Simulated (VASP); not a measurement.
# Co: single point with PBE

The system is Co.

```
Co
1.0
     0.00000   -1.78650   -1.78650
    -3.57300   -1.78650   -1.78650
     0.00000    1.78650   -1.78650
Co
2
Direct
  0.00000 0.00000 0.00000
  0.00000 0.50000 0.50000
```

This isn't the form of Co at room conditions, which is hcp.

```json
{"Program": "VASP 6.6.1", "Task": "single point", "Functional": "PBE", "Potentials or basis": "VASP PAW PBE potentials, release 64 (Co)", "Cutoff": "520 eV", "k mesh": "13 × 8 × 11", "Occupations": "fermi-dirac, width 0.1 eV", "Spin": "collinear spin, ferromagnetic start", "Starting moments": "[1.92, 1.92] μB", "Dipole correction": "no", "Further INCAR settings": "ALGO = Normal; EDIFF = 1e-06; NBANDS = 20; ISYM = 0"}
```

```json
{"Pressure": "-8.8 GPa", "Net moment": "3.32 μB per cell", "Site moments": "Co +1.69 μB", "Valence electrons inside the program's atomic spheres": "Co 8.18"}
```

Stress tensor (GPa, compression positive):
```
-8.71 -0.02 -0.02
-0.02 -8.91 -0.06
-0.02 -0.06 -8.91
```

Levels at points of the mesh, in eV from the Fermi level:
Spin up:
```
           k point  band 7  band 8  band 9  band 10  band 11  band 12  band 13  band 14  band 15  band 16
(0.00, 0.00, 0.00)   -1.71   -1.71   -0.98    -0.62    -0.62     2.42     9.06    14.38    14.38    19.25
(0.00, 0.50, 0.00)   -1.79   -1.79   -1.79    -1.79    -1.35    -1.35    18.74    18.74    18.74    18.74
```
Spin down:
```tsv
k point	band 5	band 6	band 7	band 8	band 9	band 10	band 11	band 12
(0.00, 0.00, 0.00)	-1.06	-1.06	0.30	0.31	1.12	1.21	1.22	2.42
(0.00, 0.50, 0.00)	-0.56	-0.56	-0.12	-0.12	-0.12	-0.12	0.71	0.71
```

Wall time 6.5 min on 1 thread of Intel(R) Xeon(R) Platinum 8488C (Sapphire Rapids) (shared host), peak memory 0.44 GiB.

Caveat: the cell stands under tension.
